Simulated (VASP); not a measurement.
Set up this calculation in VASP 6.6.1, as the native input.

```yaml
Task: single point
Functional: PBE
Potentials_or_basis: VASP PAW PBE potentials, release 64 (N_h)
Cutoff: 1000 eV
k_mesh: 1 × 1 × 1
Occupations: fermi-dirac, width 0.05 eV
Spin: no spin polarisation
Dipole_correction: no
Further_INCAR_settings: LREAL = Auto; ALGO = Normal; EDIFF = 1e-06; NBANDS = 54
```

The structure of N lies in POSCAR:

```
N
1.0
    7.4745810000      0.0000000000      0.0000000000
    0.0000000000      7.4745810000      0.0000000000
    0.0000000000      0.0000000000      7.4745810000
N
16
Direct
    0.1872492433      0.2668922518      0.7952336373
    0.1909847037      0.1825966924      0.9162283105
    0.4645257605      0.3316887195      0.4110919223
    0.3901388934      0.2160849535      0.3575537286
    0.7955524540      0.6021298744      0.7826433130
    0.7726727982      0.6931929365      0.6690108885
    0.4472421593      0.7721018497      0.1287322754
    0.3947914932      0.6455508733      0.0737998980
    0.2383143798      0.7231583373      0.6192014762
    0.3431513193      0.8264128967      0.6086800128
   -0.0379482877      0.9628401486      0.3182544919
   -0.0786349103      0.8884301151      0.1976612848
    0.6520291436      0.1370850512      0.8789533423
    0.7284359507      0.1426299534      0.7529835801
    0.9414285492      0.4557864069      0.3219717589
    0.8971503499      0.3912094396      0.1968767793
```

One way to write it, as run:

INCAR

```
SYSTEM = N
ALGO     = Normal         ! electronic algorithm
EDIFF    = 1E-6           ! SCF threshold, eV
ENCUT    = 1000           ! plane-wave cutoff, eV
GGA      = PE             ! functional
GGA_COMPAT= .False.      
ISIF     = 2              ! what is computed and relaxed
ISMEAR   = -1             ! smearing method
LASPH    = .True.         ! aspherical terms in the spheres
LCHARG   = .False.        ! write CHGCAR
LREAL    = Auto         
LWAVE    = .False.        ! write WAVECAR
NBANDS   = 54             ! bands
NELM     = 120            ! most SCF steps
PREC     = Accurate       ! precision mode
SIGMA    = 0.05           ! smearing width, eV
```

KPOINTS

```
k-points
0
Gamma
  1 1 1
  0 0 0
```

Potentials or basis: VASP PAW PBE potentials, release 64 (N_h).

The run is started by

```sh
$ cat potpaw_PBE.64/N_h/POTCAR > POTCAR
$ mpirun -np 1 vasp_gam > vasp.out
```

Results of the run:

The pressure is 0.2 GPa and the largest force is 0.134 eV/Å.

Caveat: the k points lie up to 0.84 Å⁻¹ apart, too coarse for converged energies, forces and pressures.

Wall time 66 s on 1 thread of Intel(R) Xeon(R) 6975P-C (Granite Rapids), on a shared host, peak memory 0.82 GiB.
